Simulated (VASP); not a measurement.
Runs of VASP 6.6.1 on AlN. The structure is that of space group F-43m (No. 216), or close to it. The cells are those of the table. 

```tsv
task	cell	gap on the mesh (eV)	pressure (GPa)
single point	a = 3.086 Å, angles 60.0°, 2 atoms	3.22	-2.5
single point	a = 2.926 Å, angles 60.0°, 2 atoms	3.28	(a)
relaxation of cell and atoms	relaxed to 6 GPa from a = 3.070 Å, angles 60.0°, 2 atoms	3.24	6.0
single point	a = 2.955 Å, angles 60.0°, 2 atoms	3.27	31.1
relaxation of cell and atoms	relaxed to 30 GPa from a = 3.070 Å, angles 60.0°, 2 atoms	3.27	30.0
relaxation of cell and atoms	relaxed to -3 GPa from a = 3.070 Å, angles 60.0°, 2 atoms	3.22	-3.0
relaxation of cell and atoms	relaxed to 12 GPa from a = 3.070 Å, angles 60.0°, 2 atoms	3.25	12.0
single point	a = 3.034 Å, angles 60.0°, 2 atoms	3.24	(b)
```

Alike in all rows: level LDA; potentials or basis VASP PAW LDA potentials, release 64 (Al, N); no spin polarisation; k mesh 10 × 10 × 10; cutoff (eV) 600; smearing gaussian 0.01 eV.

Problem. Estimate the missing entries.

Solution. (a) 41.3; (b) 8.7.

Caveats: the cell is relaxed towards a set pressure, so the run minimises the enthalpy, not the energy (at least some runs); the cell stands under pressure (at least some runs).

A k mesh can miss the band edges.

Wall times with 2 atoms in the input: LDA single point (4 runs), 6.8 to 48 s each; LDA cell relaxation (4 runs), 19 to 43 s each. They ran on one MPI rank of Intel Xeon (Emerald Rapids) or Intel Xeon 8481C. Launch command: `mpirun -np 1 vasp_std > vasp.out`. Each time covers all that its run computed. The hosts were shared with other jobs, which can slow a run.
